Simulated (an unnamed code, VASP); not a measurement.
## One calculation of LuH3, two programs

```
Lu H
1.0
    -1.67408    1.67408    2.78220
     1.67408   -1.67408    2.78220
     1.67408    1.67408   -2.78220
Lu H
1 3
Direct
  0.00000 0.00000 0.00000
  0.75000 0.26493 0.51493
  0.25000 0.75000 0.50000
  0.50000 0.50000 0.00000
```

Alike in both runs: task single point; functional PBEsol; k mesh 11 × 11 × 11; occupations fermi-dirac, width 0.15 eV; no spin polarisation.

|  | VASP | unnamed code |
| --- | --- | --- |
| version | VASP 6.6.1 | unnamed code |
| potentials or method | VASP PAW PBE potentials, release 64 (Lu, H), cutoff 520 eV | plane waves, PAW |
| valence electrons in the cell | 28 | 28 |

|  | VASP | unnamed code | unnamed code less VASP |
| --- | --- | --- | --- |
| rms of the force components (eV/Å) | 0.068 | 0.068 | -0.0006 |

VASP's potentials were made for PBE, not for PBEsol. Atom by atom the forces differ by 0.001 eV/Å (rms over components). The functional is the same, so the differences come from potentials, cutoffs and numerics.

Neither program's run includes spin-orbit coupling.

Run times:

- unnamed code: 21 s of wall time on 1 thread of an Intel Xeon at 2.3 GHz.

Each run was timed once on a host shared with other jobs, which can slow it. A run may also have computed things that aren't shown. The unnamed code was a development build. These times show the scale of the cost.
